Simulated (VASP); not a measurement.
# C (Pm-3m) in VASP: a series of runs

Runs on C. Level: PBE. Tasks: electric field gradients.

Program: VASP 6.6.1. These are calculated values, not measurements. Logs are shortened: lines on timing, memory, paths and dates and some standing lists are left out, and cuts for length are marked.

### Step 1. The cell of the first run

Symmetry: Pm-3m, No. 221, cubic system. The conventional cell has a = 1.776 Å, b = 1.776 Å, c = 1.776 Å, α = 90.00°, β = 90.00°, γ = 90.00°. C (site symmetry m-3m) has 6 C at 1.78 Å within 2.4 Å.

### Step 2. Electric field gradients, PBE

Contents of INCAR:

```
PREC = Accurate
ENCUT = 520
EDIFF = 1E-8
ISMEAR = -1
SIGMA = 0.03
LREAL = False
LASPH = True
NELM = 120
ALGO = Normal
ISIF = 2
LWAVE = False
LCHARG = False
GGA = PE
LEFG = True
NBANDS = 8
GGA_COMPAT = False
```

Contents of KPOINTS:

```
Automatic mesh
0
Gamma
  15 15 15
  0.5 0.5 0.5
```

Contents of POSCAR:

```
C
1.0
    1.7755632117      0.0000000000      0.0000000000
    0.0000000000      1.7755632117      0.0000000000
    0.0000000000      0.0000000000      1.7755632117
C
1
Direct
    0.0000000000      0.0000000000      0.0000000000
```

Potentials or basis: VASP PAW PBE potentials, release 64 (C).

Launch:

```
> cat potpaw_PBE.64/C/POTCAR > POTCAR
> mpirun -np 1 vasp_std > vasp.out
```

OUTCAR:

```text
PREC = Accurate
   ENCUT = 520
   EDIFF = 1E-8
   ISMEAR = -1
   LREAL = False
   LASPH = True
   NELM = 120
   ISIF = 2
   GGA = PE

 ion  position               nearest neighbor table
   1  0.000  0.000  0.000-

  LATTYP: Found a simple cubic cell.
 ALAT       =     1.7755632117

  Lattice vectors:

 A1 = (   1.7755632117,   0.0000000000,   0.0000000000)
 A2 = (   0.0000000000,   1.7755632117,   0.0000000000)
 A3 = (   0.0000000000,   0.0000000000,   1.7755632117)

Analysis of symmetry for initial positions (statically):
=====================================================================
 Subroutine PRICEL returns:
 Original cell was already a primitive cell.

 Routine SETGRP: Setting up the symmetry group for a
 simple cubic supercell.

 Subroutine GETGRP returns: Found 48 space group operations
 (whereof 48 operations were pure point group operations)
 out of a pool of 48 trial point group operations.

The static configuration has the point symmetry O_h .

Analysis of symmetry for dynamics (positions and initial velocities):
=====================================================================
 Subroutine PRICEL returns:
 Original cell was already a primitive cell.

 Routine SETGRP: Setting up the symmetry group for a
 simple cubic supercell.

 Subroutine GETGRP returns: Found 48 space group operations
 (whereof 48 operations were pure point group operations)
 out of a pool of 48 trial point group operations.

The dynamic configuration has the point symmetry O_h .

 Subroutine INISYM returns: Found 48 space group operations
 (whereof 48 operations are pure point group operations),
 and found     1 'primitive' translations

----------------------------------------------------------------------------------------

                                     Primitive cell

  volume of cell :       5.5977

  direct lattice vectors                    reciprocal lattice vectors
     1.775563212  0.000000000  0.000000000     0.563201576  0.000000000  0.000000000
     0.000000000  1.775563212  0.000000000     0.000000000  0.563201576  0.000000000
[... 111 lines left out ...]
   IVDW    =     0    specifies the selected vdW correction
   LEPSILON=     F    determine dielectric tensor
   LRPA    =     F    only Hartree local field effects (RPA)
 non-spin polarized calculation
  energy-cutoff  :      520.00
  volume of cell :        5.60
 maximum number of plane-waves:       160
 NGX is ok and might be reduce to    14
   NGX =  7   NGY =  7   NGZ =  7

 number of electron       4.0000000 magnetization

 Free energy of the ion-electron system (eV)
  ---------------------------------------------------
  ext. energy  EPLUGINS =         0.00000000
  ---------------------------------------------------
  free energy    TOTEN  =        -6.45629129 eV

  energy without entropy =       -6.45557772  energy(sigma->0) =       -6.45593450

 E-fermi :  11.0915     XC(G=0): -13.8084

 val. band max:       11.0233982409   @ k =   0.2333   0.2333   0.1000
 cond. band min:      11.1263490539   @ k =   0.3667   0.3667   0.3000
 fundamental gap:      0.1029508131
 Fermi energy:        11.0915341423

 k-point     1 :       0.0333    0.0333    0.0333
  band No.  band energies     occupation
      1     -11.1298      2.00000
      2      19.7204      0.00000
      3      19.7204      0.00000
      4      20.0692      0.00000
      5      36.8851      0.00000
      6      36.8851      0.00000
      7      41.8025      0.00000
      8      65.7287      0.00000
[... 243 lines left out ...]
 k-point    24 :       0.3667    0.2333    0.0333
  band No.  band energies     occupation
      1      -3.9655      2.00000
      2       5.7019      2.00000
      3      15.5489      0.00000
      4      23.7389      0.00000
      5      31.5717      0.00000
      6      46.3422      0.00000
      7      51.8116      0.00000
      8      53.4642      0.00000

 [... further k-points ...]
[... 5 lines left out ...]
  --------------------------------------------------------------------------------------
  -------------------------------------------------------------------------------------
  Total       -0.1095328     -0.1095328     -0.1095328      0.0000000     -0.0000000      0.0000000
  in kB      -31.3506303    -31.3506303    -31.3506303      0.0000000     -0.0000000      0.0000000
  external PRESSURE =     -31.3506303 kB  Pullay stress =       0.0000000 kB

 VOLUME and BASIS-vectors are now :
 -----------------------------------------------------------------------------
  energy-cutoff  :      520.00
  volume of cell :        5.60
      direct lattice vectors                 reciprocal lattice vectors
     1.775563212  0.000000000  0.000000000     0.563201576  0.000000000  0.000000000
     0.000000000  1.775563212  0.000000000     0.000000000  0.563201576  0.000000000
     0.000000000  0.000000000  1.775563212     0.000000000  0.000000000  0.563201576

 POSITION                                       TOTAL-FORCE (eV/Angst)
 -----------------------------------------------------------------------------------
      0.00000      0.00000      0.00000         0.000000      0.000000      0.000000
 -----------------------------------------------------------------------------------
    total drift:                                0.000000     -0.000000     -0.000000

  FREE ENERGIE OF THE ION-ELECTRON SYSTEM (eV)
  ---------------------------------------------------
  free  energy   TOTEN  =        -6.4562912860 eV

  energy  without entropy=       -6.4555777185  energy(sigma->0) =       -6.45593450

 Electric field gradients (V/A^2)
---------------------------------------------------------------------
 ion       V_xx      V_yy      V_zz      V_xy      V_xz      V_yz
---------------------------------------------------------------------
   1       0.000    -0.000    -0.000     0.000     0.000     0.000
---------------------------------------------------------------------

 Electric field gradients after diagonalization (V/A^2)
 (convention: |V_zz| > |V_xx| > |V_yy|)
----------------------------------------------------------------------
 ion       V_xx      V_yy      V_zz     asymmetry (V_yy - V_xx)/ V_zz
----------------------------------------------------------------------
   1       0.000    -0.000    -0.000       0.940
----------------------------------------------------------------------

           NMR quadrupolar parameters

 Cq : quadrupolar parameter    Cq=e*Q*V_zz/h
 eta: asymmetry parameters     (V_yy - V_xx)/ V_zz
 Q  : nuclear electric quadrupole moment in mb (millibarn)
----------------------------------------------------------------------
 ion       Cq(MHz)       eta       Q (mb)
----------------------------------------------------------------------
   1      -0.000       0.940       1.000
----------------------------------------------------------------------
```

stdout:

```text
POSCAR found type information on POSCAR C
 POSCAR found :  1 types and       1 ions
 scaLAPACK will be used
 LDA part: xc-table for (Slater+PW92), standard interpolation
 POSCAR, INCAR and KPOINTS ok, starting setup
 FFT: planning ... GRIDC
 FFT: planning ... GRID_SOFT
 FFT: planning ... GRID
 WAVECAR not read
 entering main loop
ion   1
```

Run time: 3.4 s. Hardware: 1 thread of AMD EPYC 9R45 (Zen 5), shared host; peak memory 0.07 GiB.

What came out:

| Property | Result |
| --- | --- |
| Free energy | -6.4563 eV |
| Pressure | -3.1 GPa |
| Band gap on the k mesh | zero (band 2 reaches 19.72 eV, above the bottom of band 3 at 8.01 eV) |

Caveat: without QUAD_EFG the Cq values of the log hold for a quadrupole moment of 1 mb, not for the nuclei.

### Step 3. Electric field gradients, PBE (volume scaled by 1.04)

Contents of INCAR:

```
ALGO = Normal
EDIFF = 1E-8
ENCUT = 520
GGA = PE
GGA_COMPAT = False
ISIF = 2
ISMEAR = -1
LASPH = True
LCHARG = False
LEFG = True
LREAL = False
LWAVE = False
NBANDS = 8
NELM = 120
PREC = Accurate
SIGMA = 0.03
```

Contents of KPOINTS:

```
k-points
0
Gamma
  15 15 15
```

Contents of POSCAR:

```
C
1.0
    1.7989285650      0.0000000000      0.0000000000
    0.0000000000      1.7989285650      0.0000000000
    0.0000000000      0.0000000000      1.7989285650
C
1
Direct
    0.0000000000      0.0000000000      0.0000000000
```

Potentials or basis: VASP PAW PBE potentials, release 64 (C).

Launch:

```
> cat potpaw_PBE.64/C/POTCAR > POTCAR
> mpirun -np 1 vasp_std > vasp.out
```

OUTCAR:

```text
EDIFF = 1E-8
   ENCUT = 520
   GGA = PE
   ISIF = 2
   ISMEAR = -1
   LASPH = True
   LREAL = False
   NELM = 120
   PREC = Accurate

 ion  position               nearest neighbor table
   1  0.000  0.000  0.000-

  LATTYP: Found a simple cubic cell.
 ALAT       =     1.7989285650

  Lattice vectors:

 A1 = (   1.7989285650,   0.0000000000,   0.0000000000)
 A2 = (   0.0000000000,   1.7989285650,   0.0000000000)
 A3 = (   0.0000000000,   0.0000000000,   1.7989285650)

Analysis of symmetry for initial positions (statically):
=====================================================================
 Subroutine PRICEL returns:
 Original cell was already a primitive cell.

 Routine SETGRP: Setting up the symmetry group for a
 simple cubic supercell.

[... 444 lines left out ...]
  in kB     -111.1391197   -111.1391197   -111.1391197      0.0000000      0.0000000     -0.0000000
  external PRESSURE =    -111.1391197 kB  Pullay stress =       0.0000000 kB

 VOLUME and BASIS-vectors are now :
 -----------------------------------------------------------------------------
  energy-cutoff  :      520.00
  volume of cell :        5.82
      direct lattice vectors                 reciprocal lattice vectors
     1.798928565  0.000000000  0.000000000     0.555886442  0.000000000  0.000000000
     0.000000000  1.798928565  0.000000000     0.000000000  0.555886442  0.000000000
     0.000000000  0.000000000  1.798928565     0.000000000  0.000000000  0.555886442

 POSITION                                       TOTAL-FORCE (eV/Angst)
 -----------------------------------------------------------------------------------
      0.00000      0.00000      0.00000         0.000000      0.000000      0.000000
 -----------------------------------------------------------------------------------
    total drift:                                0.000000     -0.000000     -0.000000

  FREE ENERGIE OF THE ION-ELECTRON SYSTEM (eV)
  ---------------------------------------------------
  free  energy   TOTEN  =        -6.4582633776 eV

  energy  without entropy=       -6.4570112638  energy(sigma->0) =       -6.45763732

 Electric field gradients (V/A^2)
---------------------------------------------------------------------
 ion       V_xx      V_yy      V_zz      V_xy      V_xz      V_yz
---------------------------------------------------------------------
   1      -0.000    -0.000    -0.000    -0.000     0.000     0.000
---------------------------------------------------------------------

 Electric field gradients after diagonalization (V/A^2)
 (convention: |V_zz| > |V_xx| > |V_yy|)
----------------------------------------------------------------------
 ion       V_xx      V_yy      V_zz     asymmetry (V_yy - V_xx)/ V_zz
----------------------------------------------------------------------
   1      -0.000    -0.000    -0.000      -0.406
----------------------------------------------------------------------

           NMR quadrupolar parameters

 Cq : quadrupolar parameter    Cq=e*Q*V_zz/h
 eta: asymmetry parameters     (V_yy - V_xx)/ V_zz
 Q  : nuclear electric quadrupole moment in mb (millibarn)
----------------------------------------------------------------------
 ion       Cq(MHz)       eta       Q (mb)
----------------------------------------------------------------------
   1      -0.000      -0.406       1.000
----------------------------------------------------------------------
```

OSZICAR:

```text
N       E                     dE             d eps       ncg     rms          rms(c)
DAV:   1    -0.490429038393E+01   -0.49043E+01   -0.25777E+03  2136   0.494E+02
DAV:   2    -0.645710246673E+01   -0.15528E+01   -0.14793E+01  2480   0.294E+01
DAV:   3    -0.646129586218E+01   -0.41934E-02   -0.41531E-02  2224   0.152E+00
DAV:   4    -0.646129691777E+01   -0.10556E-05   -0.10566E-05  2928   0.212E-02
DAV:   5    -0.646129691843E+01   -0.66007E-09   -0.22517E-09  2240   0.125E-04    0.178E+00
DAV:   6    -0.645633832292E+01    0.49586E-02   -0.79216E-03  2040   0.582E-01    0.111E+00
DAV:   7    -0.645815237537E+01   -0.18141E-02   -0.12236E-02  2040   0.787E-01    0.116E-01
DAV:   8    -0.645826385330E+01   -0.11148E-03   -0.22374E-04  2128   0.112E-01    0.196E-02
DAV:   9    -0.645826282718E+01    0.10261E-05   -0.16009E-05  2400   0.270E-02    0.778E-03
DAV:  10    -0.645826342017E+01   -0.59300E-06   -0.48239E-07  2288   0.563E-03    0.873E-04
DAV:  11    -0.645826339847E+01    0.21706E-07   -0.21991E-08  2264   0.125E-03    0.183E-04
DAV:  12    -0.645826337693E+01    0.21541E-07   -0.17142E-09  2120   0.365E-04    0.205E-05
DAV:  13    -0.645826337757E+01   -0.63838E-09   -0.15020E-11  1088   0.312E-05
   1 F= -.64582634E+01 E0= -.64576373E+01  d E =-.125211E-02
```

It took 3.4 s on 1 thread of AMD EPYC 9R45 (Zen 5), shared host; peak memory 0.07 GiB.

What came out:

| Quantity | Value |
| --- | --- |
| Free energy | -6.4583 eV |
| Pressure | -11.1 GPa |
| Band gap on the k mesh | zero (band 2 reaches 19.18 eV, above the bottom of band 3 at 7.80 eV) |

Caveat: without QUAD_EFG the Cq values of the log hold for a quadrupole moment of 1 mb, not for the nuclei.
